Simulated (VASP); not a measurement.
# Sn3Te: single point with PBE+D3(BJ)

The system is Sn3Te.

```
Te Sn
1.0
     4.78993    0.00000    0.00000
     0.00000    4.78993    0.00000
     0.00000    0.00000    4.78993
Te Sn
1 3
Direct
  0.00000 0.00000 0.00000
  0.00000 0.50000 0.50000
  0.50000 0.00000 0.50000
  0.50000 0.50000 0.00000
```

| Property | Result |
| --- | --- |
| Program | VASP 6.6.1 |
| Task | single point |
| Functional | PBE |
| Dispersion | D3(BJ) |
| Potentials or basis | VASP PAW PBE potentials, release 64 (Te, Sn_d) |
| Cutoff | 500 eV |
| k mesh | 5 × 5 × 5 |
| Occupations | gaussian, width 0.05 eV |
| Spin | no spin polarisation |
| Dipole correction | no |
| Further INCAR settings | ALGO = Normal; EDIFF = 1e-06; NBANDS = 32 |

```yaml
Pressure: 0.6 GPa
Band_gap_on_the_k_mesh: zero (bands 24 and 25 overlap by 2.24 eV)
Dispersion_energy_per_atom: -0.416 eV
```

Levels at points of the mesh, in eV from the Fermi level:
```csv
k point,band 20,band 21,band 22,band 23,band 24,band 25,band 26,band 27,band 28,band 29
"(0.00, 0.00, 0.00)",-4.38,-4.38,-4.38,0.47,0.47,0.47,1.98,1.98,1.98,4.64
```

Run time: 26 s on 1 thread of Intel Xeon 8481C, on a shared host, peak memory 0.22 GiB.

Caveat: spin-orbit coupling is left out, which moves the levels of the heavy elements.
